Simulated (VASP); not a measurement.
ZnAg, 2 atoms in the cell. It takes space group P4/mmm (No. 123, tetragonal). Conventional cell: a = 2.987 Å, b = 2.987 Å, c = 3.343 Å, α = 90.00°, β = 90.00°, γ = 90.00°. Zn (site symmetry 4/mmm) has 8 Ag at 2.69 Å and 6 Zn at 2.99 to 3.34 Å within 3.6 Å. Within 3.6 Å of Ag (site symmetry 4/mmm) lie 8 Zn at 2.69 Å and 6 Ag at 2.99 to 3.34 Å. 

* Program: VASP 6.6.1
* Task: single point
* Functional: PBEsol
* Potentials or basis: VASP PAW PBE potentials, release 64 (Zn, Ag)
* Cutoff: 520 eV
* k mesh: 16 × 16 × 10
* Occupations: gaussian, width 0.1 eV
* Spin: no spin polarisation
* Dipole correction: no
* Further INCAR settings: ALGO = Fast; EDIFF = 1e-06; NBANDS = 18

Potentials or basis: VASP PAW PBE potentials, release 64 (Zn, Ag).

The run is started by

```bash
$ cat potpaw_PBE.64/Zn/POTCAR potpaw_PBE.64/Ag/POTCAR > POTCAR
$ mpirun -np 1 vasp_std > vasp.out
```

Hardware: 1 thread of Intel(R) Xeon(R) 6975P-C (Granite Rapids) (shared host).

Estimate the wall time of this run.

It took 63 s on 1 thread of Intel(R) Xeon(R) 6975P-C (Granite Rapids), with other jobs on the host, peak memory 0.34 GiB. Counts: scf iterations 13, k points 438.
